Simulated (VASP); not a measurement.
Runs of VASP 6.6.1 on SmW2. The structure is that of space group Fm-3m (No. 225), or close to it. The cells are those of the table. The cell was generated, and may not be a known phase.

```csv
task,cell,k mesh,gap on the mesh (eV),pressure (GPa),relaxed volume (Å³/atom)
single point,"a = 4.359 Å, angles 60.0°, 3 atoms",6 × 6 × 6,none,19.6,-
relaxation of cell and atoms,"relaxed from a = 4.359 Å, angles 60.0°, 3 atoms",6 × 6 × 6,none,-0.1,22.69
relaxation of cell and atoms,"relaxed from a = 4.572 Å, angles 60.0°, 3 atoms",12 × 12 × 12,none,0.0,22.69
single point,"a = 4.572 Å, angles 60.0°, 3 atoms",12 × 12 × 12,none,(a),-
single point,"a = 4.572 Å, angles 60.0°, 3 atoms",6 × 6 × 6,none,0.6,-
```

Alike in all rows: level PBE; potentials or basis VASP PAW PBE potentials, release 64 (Sm_3, W_sv), 4f in core; no spin polarisation; cutoff (eV) 500; smearing gaussian 0.1 eV.

Task: Estimate the missing entries.

Result: (a) 0.7.

Caveats: spin-orbit coupling is left out, which moves the levels of the heavy elements; the 4f electrons are frozen in the core, so they carry no moment and show no levels; the cell stands under pressure (at least some runs); the volume moved by over 15 % at a fixed basis, so the end points are rough (at least some runs).

A k mesh can miss the band edges, and the runs leave out spin-orbit coupling on Sm, W.

A gap of «none» marks levels without a gap at the run's occupations.

Wall-clock times with 3 atoms in the input: PBE single point (3 runs), 35 s to 3.4 min each; PBE cell relaxation (2 runs), 2 to 6.3 min each. They ran on one MPI rank of Intel Xeon 8259CL. Launch command: `mpirun -np 1 vasp_std > vasp.out`. This isn't a like-for-like benchmark. The hosts were shared with other jobs.
